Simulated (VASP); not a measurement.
# LiH13O7 in VASP: single point with LDA

Aim: the single point of LiH13O7 with LDA.

Everything below comes from runs of VASP 6.6.1. Logs are shortened: lines on timing, memory, paths and dates and some standing lists are left out, and cuts for length are marked.

## Step 1: The cell of the first run

The cell holds a disordered packing, 21 atoms: a = 5.638 Å, b = 5.638 Å, c = 5.638 Å, α = 90.00°, β = 90.00°, γ = 90.00°.

## Step 2: Single point, LDA

The input, INCAR:

```
PREC = Accurate
ENCUT = 650
EDIFF = 1E-6
ISMEAR = -1
SIGMA = 0.05
LREAL = False
LASPH = True
NELM = 120
ALGO = Normal
ISIF = 2
LWAVE = False
LCHARG = False
GGA = CA
NBANDS = 45
GGA_COMPAT = False
```

The input, KPOINTS:

```
Automatic mesh
0
Gamma
  1 1 1
```

The input, POSCAR:

```
LiH13O7
1.0
    5.6378390000      0.0000000000      0.0000000000
    0.0000000000      5.6378390000      0.0000000000
    0.0000000000      0.0000000000      5.6378390000
O H Li
7 13 1
Direct
   -0.0709669077      0.3525819024      0.4229102676
    0.9270218607      0.7988876589      0.6627184636
    0.4998723802     -0.0769266380      0.2176365803
    0.1988882620      0.1442574008      0.9063933894
    0.6306671758      0.5733934580     -0.0039199417
    0.6583728269      0.1690896104      0.6803848070
    0.3442631122      0.3772722137      0.4478666383
    0.1057852131      0.3056312889      0.4310871595
   -0.0813609612      0.5429030520      0.4296327015
    0.8171925449      0.7082500937      0.7809020442
    0.7953402004      0.9248401737      0.5955650738
    0.4684951096     -0.0449640368      0.3985569648
    0.4757851368      0.1006591355      0.1671739828
    0.2507698428      0.2021696611      0.7544380036
    0.0866821490      0.0193159116      0.8362601344
    0.5860401477      0.7694437532      0.0536020983
    0.5074639414      0.5585828187     -0.1215536662
    0.7811858409      0.2564635138      0.5979063964
    0.4703397880      0.3157060711      0.5667774479
    0.3302151764      0.5504946133      0.4745080518
    0.8108425941      0.2868297587     -0.0166730550
```

Potentials or basis: VASP PAW LDA potentials, release 64 (O, H, Li_sv).

Run with:

```console
$ cat potpaw_LDA.64/O/POTCAR potpaw_LDA.64/H/POTCAR potpaw_LDA.64/Li_sv/POTCAR > POTCAR
$ mpirun -np 1 vasp_gam > vasp.out
```

OUTCAR:

```text
PREC = Accurate
   ENCUT = 650
   EDIFF = 1E-6
   ISMEAR = -1
   LREAL = False
   LASPH = True
   NELM = 120
   ISIF = 2
   GGA = CA

 ion  position               nearest neighbor table
   1  0.929  0.353  0.423-   8 1.03   9 1.08  18 1.40
   2  0.927  0.799  0.663-  10 1.04  11 1.09
   3  0.500  0.923  0.218-  13 1.05  12 1.05  16 1.36
   4  0.199  0.144  0.906-  14 0.96  15 1.03
   5  0.631  0.573  0.996-  17 0.96  16 1.18  21 1.91
   6  0.658  0.169  0.680-  18 0.97  21 2.02
   7  0.344  0.377  0.448-  20 0.99  19 1.04   8 1.41
   8  0.106  0.306  0.431-   1 1.03   7 1.41
   9  0.919  0.543  0.430-   1 1.08
  10  0.817  0.708  0.781-   2 1.04
  11  0.795  0.925  0.596-   2 1.09
  12  0.468  0.955  0.399-   3 1.05
  13  0.476  0.101  0.167-   3 1.05
  14  0.251  0.202  0.754-   4 0.96
  15  0.087  0.019  0.836-   4 1.03
  16  0.586  0.769  0.054-   5 1.18   3 1.36
  17  0.507  0.559  0.878-   5 0.96
  18  0.781  0.256  0.598-   6 0.97   1 1.40
  19  0.470  0.316  0.567-   7 1.04
  20  0.330  0.550  0.475-   7 0.99
  21  0.811  0.287  0.983-   5 1.91   6 2.02

  LATTYP: Found a simple cubic cell.
 ALAT       =     5.6378390000

  Lattice vectors:

 A1 = (   5.6378390000,   0.0000000000,   0.0000000000)
 A2 = (   0.0000000000,   5.6378390000,   0.0000000000)
 A3 = (   0.0000000000,   0.0000000000,   5.6378390000)

Analysis of symmetry for initial positions (statically):
=====================================================================
 Subroutine PRICEL returns:
 Original cell was already a primitive cell.

 Routine SETGRP: Setting up the symmetry group for a
 simple cubic supercell.

 Subroutine GETGRP returns: Found  1 space group operations
 (whereof  1 operations were pure point group operations)
 out of a pool of 48 trial point group operations.

The static configuration has the point symmetry C_1 .

Analysis of symmetry for dynamics (positions and initial velocities):
=====================================================================
 Subroutine PRICEL returns:
 Original cell was already a primitive cell.

 Routine SETGRP: Setting up the symmetry group for a
 simple cubic supercell.

 Subroutine GETGRP returns: Found  1 space group operations
 (whereof  1 operations were pure point group operations)
 out of a pool of 48 trial point group operations.

The dynamic configuration has the point symmetry C_1 .

 Subroutine INISYM returns: Found  1 space group operations
 (whereof  1 operations are pure point group operations),
 and found     1 'primitive' translations

----------------------------------------------------------------------------------------

                                     Primitive cell

  volume of cell :     179.2000

  direct lattice vectors                    reciprocal lattice vectors
     5.637839000  0.000000000  0.000000000     0.177372926  0.000000000  0.000000000
     0.000000000  5.637839000  0.000000000     0.000000000  0.177372926  0.000000000
     0.000000000  0.000000000  5.637839000     0.000000000  0.000000000  0.177372926

  length of vectors
     5.637839000  5.637839000  5.637839000     0.177372926  0.177372926  0.177372926

  position of ions in fractional coordinates (direct lattice)
     0.929033092  0.352581902  0.422910268
     0.927021861  0.798887659  0.662718464
     0.499872380  0.923073362  0.217636580
     0.198888262  0.144257401  0.906393389
     0.630667176  0.573393458  0.996080058
     0.658372827  0.169089610  0.680384807
[... 13 lines left out ...]
     0.330215176  0.550494613  0.474508052
     0.810842594  0.286829759  0.983326945

  ion indices of the primitive-cell ions
   primitive index   ion index
                 1           1
                 2           2
                 3           3
                 4           4
                 5           5
                 6           6
[... 13 lines left out ...]
                20          20
                21          21

----------------------------------------------------------------------------------------

 KPOINTS: Automatic mesh

Automatic generation of k-mesh.
 Grid dimensions read from file:
 generate k-points for:    1    1    1

 Generating k-lattice:

  Cartesian coordinates                     Fractional coordinates (reciprocal lattice)
     0.177372926  0.000000000  0.000000000     1.000000000  0.000000000  0.000000000
     0.000000000  0.177372926  0.000000000     0.000000000  1.000000000  0.000000000
     0.000000000  0.000000000  0.177372926     0.000000000  0.000000000  1.000000000

  Length of vectors
     0.177372926  0.177372926  0.177372926

  Shift w.r.t. Gamma in fractional coordinates (k-lattice)
     0.000000000  0.000000000  0.000000000

 Subroutine IBZKPT returns following result:
 ===========================================

 Found      1 irreducible k-points:

 Following reciprocal coordinates:
            Coordinates               Weight
  0.000000  0.000000  0.000000      1.000000
   k-points           NKPTS =      1   k-points in BZ     NKDIM =      1   number of bands    NBANDS=     45
   number of dos      NEDOS =    301   number of ions     NIONS =     21
   total plane-waves  NPLWV = 110592
   dimension x,y,z NGX =    48 NGY =   48 NGZ =   48
   dimension x,y,z NGXF=    96 NGYF=   96 NGZF=   96
   ions per type =               7  13   1
   NGX,Y,Z   is equivalent  to a cutoff of  14.15, 14.15, 14.15 a.u.
   NGXF,Y,Z  is equivalent  to a cutoff of  28.31, 28.31, 28.31 a.u.
 SYSTEM =  unknown system
   PREC   = accura    normal or accurate (medium, high low for compatibility)
   ISTART =      0    job   : 0-new  1-cont  2-samecut
   ICHARG =      2    charge: 1-file 2-atom 10-const
   ISPIN  =      1    spin polarized calculation?
   LNONCOLLINEAR =      F non collinear calculations
   LSORBIT =      F    spin-orbit coupling
   LASPH  =      T    aspherical Exc in radial PAW
   ENCUT  =  650.0 eV  47.77 Ry    6.91 a.u.  11.72 11.72 11.72*2*pi/ulx,y,z
   NELM   =    120;   NELMIN=  2; NELMDL= -5     # of ELM steps
   EDIFF  = 0.1E-05   stopping-criterion for ELM
   LREAL  =      F    real-space projection
   EDIFFG = 0.1E-04   stopping-criterion for IOM
   NSW    =      0    number of steps for IOM
   IBRION =     -1    ionic relax: 0-MD 1-quasi-New 2-CG
   NFREE  =      0    steps in history (QN), initial steepest desc. (CG)
   ISIF   =      2    stress and relaxation
   ISYM   =      2    0-nonsym 1-usesym 2-fastsym
   POTIM  = 0.5000    time-step for ionic-motion
   TEBEG  =    0.0;   TEEND  =   0.0 temperature during run
   PSTRESS=    0.0 pullay stress
   NELECT =      58.0000    total number of electrons
   NUPDOWN=      -1.0000    fix difference up-down
   EMIN   =  10.00;   EMAX   =-10.00  energy-range for DOS
   EFERMI =   0.00;   METHOD = LEGACY
   ISMEAR =    -1;   SIGMA  =   0.05  broadening in eV -4-tet -1-fermi 0-gaus
   EFERMI_NEDOS =   21; number of points for ismear=-14 and -15
   IALGO  =     38    algorithm
   IMIX   =      4    mixing-type and parameters
     AMIX     =   0.40;   BMIX     =  1.00
     AMIX_MAG =   1.60;   BMIX_MAG =  1.00
  volume/ion in A,a.u.               =       8.53        57.59
  Fermi-wavevector in a.u.,A,eV,Ry     =   1.124013  2.124077 17.189684  1.263406
  Thomas-Fermi vector in A             =   2.260683
   LORBIT       =      0    0 simple, 1 ext, 2 COOP (PROOUT), +10 PAW based schemes
   GGA     = CA    functional components
   LHFCALC =     F    Hartree Fock is set to
   AEXX    =    0.0000 exact exchange contribution
   IVDW    =     0    specifies the selected vdW correction
   LEPSILON=     F    determine dielectric tensor
   LRPA    =     F    only Hartree local field effects (RPA)
 non-spin polarized calculation
  energy-cutoff  :      650.00
  volume of cell :      179.20
 maximum number of plane-waves:      3382
 NGX is ok and might be reduce to    48

 number of electron      58.0000009 magnetization

 Free energy of the ion-electron system (eV)
  ---------------------------------------------------
  ext. energy  EPLUGINS =         0.00000000
  ---------------------------------------------------
  free energy    TOTEN  =      -106.61614474 eV

  energy without entropy =     -106.61614474  energy(sigma->0) =     -106.61614474

 E-fermi :  -0.6888     XC(G=0):  -8.2107

 val. band max:       -1.9638062143   @ k =   0.0000   0.0000   0.0000
 cond. band min:       1.1019351556   @ k =   0.0000   0.0000   0.0000
 fundamental gap:      3.0657413699
 Fermi energy:        -0.6887688066

 k-point     1 :       0.0000    0.0000    0.0000
  band No.  band energies     occupation
      1     -44.5776      2.00000
      2     -21.7457      2.00000
      3     -21.3867      2.00000
      4     -20.8043      2.00000
      5     -20.6495      2.00000
      6     -20.0384      2.00000
[... 33 lines left out ...]
     40       8.1899      0.00000
     41       8.4640      0.00000
 [bands above 41 left out]

------------------------ aborting loop because EDIFF is reached ----------------------------------------

  FORCE on cell =-STRESS in cart. coord.  units (eV):
  Direction    XX          YY          ZZ          XY          YZ          ZX
  --------------------------------------------------------------------------------------
  -------------------------------------------------------------------------------------
  Total        4.3633542    -10.1011166     -3.7642342      3.6186244     -3.9068699     -2.8088037
  in kB       39.0115355    -90.3112721    -33.6549699     32.3531139    -34.9302361    -25.1127324
  external PRESSURE =     -28.3182355 kB  Pullay stress =       0.0000000 kB

 VOLUME and BASIS-vectors are now :
 -----------------------------------------------------------------------------
  energy-cutoff  :      650.00
  volume of cell :      179.20
      direct lattice vectors                 reciprocal lattice vectors
     5.637839000  0.000000000  0.000000000     0.177372926  0.000000000  0.000000000
     0.000000000  5.637839000  0.000000000     0.000000000  0.177372926  0.000000000
     0.000000000  0.000000000  5.637839000     0.000000000  0.000000000  0.177372926

 POSITION                                       TOTAL-FORCE (eV/Angst)
 -----------------------------------------------------------------------------------
      5.23774      1.98780      2.38430        -0.184344      2.619302     -1.580101
      5.22640      4.50400      3.73630        -1.965036      0.137076     -0.223577
      2.81820      5.20414      1.22700        -0.842952      3.708761      1.760202
      1.12130      0.81330      5.11010        -1.922559     -0.846342      0.176694
      3.55560      3.23270      5.61574         0.365444      2.800564     -0.061596
      3.71180      0.95330      3.83590        -2.494207     -1.353570      1.810760
[... 13 lines left out ...]
      1.86170      3.10360      2.67520        -0.152262     -0.597357     -0.357638
      4.57140      1.61710      5.54384         0.143610      0.078792     -0.031159
 -----------------------------------------------------------------------------------
    total drift:                               -0.001202      0.000544      0.001128

  FREE ENERGIE OF THE ION-ELECTRON SYSTEM (eV)
  ---------------------------------------------------
  free  energy   TOTEN  =      -106.6161447379 eV

  energy  without entropy=     -106.6161447378  energy(sigma->0) =     -106.61614474
```

Wall time 24 s (1 thread of Intel Xeon (Emerald Rapids), shared host); peak memory 0.24 GiB.

Results:

* Free energy: -106.6161 eV
* Pressure: -2.8 GPa
* Largest force: 4.191 eV/Å

Forces on the atoms (eV/Å):
```
O   -0.184  2.619 -1.580
O   -1.965  0.137 -0.224
O   -0.843  3.709  1.760
O   -1.923 -0.846  0.177
O    0.365  2.801 -0.062
O   -2.494 -1.354  1.811
O    0.719  0.935  0.384
H   -0.646  0.993 -0.221
H    0.489 -2.655  0.397
H    1.056  0.469 -0.616
H    1.221 -0.324  1.393
H    1.015 -0.741 -1.706
H   -0.279 -2.154 -0.079
H    0.837  0.841 -0.672
H    0.376 -0.235  0.548
H    0.514 -2.692  0.729
H   -0.648 -0.695 -0.492
H    1.152  0.671 -1.349
H    1.246 -0.960  0.190
H   -0.152 -0.597 -0.358
Li   0.144  0.079 -0.031
```

Stress tensor (GPa, compression positive):
```
 3.90  3.24 -2.51
 3.24 -9.03 -3.49
-2.51 -3.49 -3.37
```

Levels at points of the mesh, in eV from the Fermi level:
```
           k point  band 25  band 26  band 27  band 28  band 29  band 30  band 31  band 32  band 33  band 34
(0.00, 0.00, 0.00)    -2.57    -2.22    -1.84    -1.57    -1.28     1.79     5.14     5.41     5.95     6.46
```

Caveat: the k points lie up to 1.11 Å⁻¹ apart, too coarse for converged energies, forces and pressures; the atoms stand as in a frame of molecular dynamics.
